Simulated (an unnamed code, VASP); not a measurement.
## InSe2: VASP beside the unnamed code

```
In Se
1.0
     3.73190    0.00000    0.00000
     0.00000    3.73190    0.00000
     0.00000    0.00000    8.95393
In Se
2 4
Cartesian
  0.0000 1.8659 6.2999
  1.8659 0.0000 2.6541
  0.0000 1.8659 3.2752
  1.8659 0.0000 5.6787
  0.0000 0.0000 0.0000
  1.8659 1.8659 0.0000
```

Change from the starting cell: strain -0.040 along x and y, -0.080 along z, atoms carried along.

Alike in both runs: task single point; functional PBE; k mesh 12 × 12 × 6; occupations gaussian, width 0.15 eV; no spin polarisation.

```csv
,VASP,unnamed code
version,VASP 6.6.1,unnamed code
potentials or method,"VASP PAW PBE potentials, release 64 (In_d, Se)","scalar-relativistic, plane waves, PAW"
plane-wave cutoff (eV),520,420
valence electrons in the cell,50,90
```

The unnamed code gave:

| Property | Result |
| --- | --- |
| gap on the k mesh at the Fermi level (eV) | none |
| pressure (GPa) | 11.7 |
| traceless stress, the component that is largest in VASP (GPa) | -2.98 |
| rms of the force components (eV/Å) | 0.098 |

What did VASP give for the same quantities?

gap on the k mesh at the Fermi level (eV): none; pressure (GPa): 11.8; traceless stress, the component that is largest in VASP (GPa): -3.03; rms of the force components (eV/Å): 0.098.

Atom by atom the forces differ by 0.001 eV/Å (rms over components). A gap of «none» marks a metal or a gap that the smearing closes. VASP's potentials hold 50 valence electrons a cell and the unnamed code's 90, so a difference there can come from the potentials and not from the codes.

Run times:

- unnamed code: 7.1 s of wall time on 2 threads of an AMD EPYC 9R45 (Zen 5), started by `dft run input.yaml --threads 2 --pin off --max-ram 5120MiB --backend cpu --events-out ev --progress --plain --runs-dir out`.

Each run was timed once on a shared host, so it is rough. A run may also have computed things that aren't shown. The unnamed code was a development build. These times show the scale of the cost.
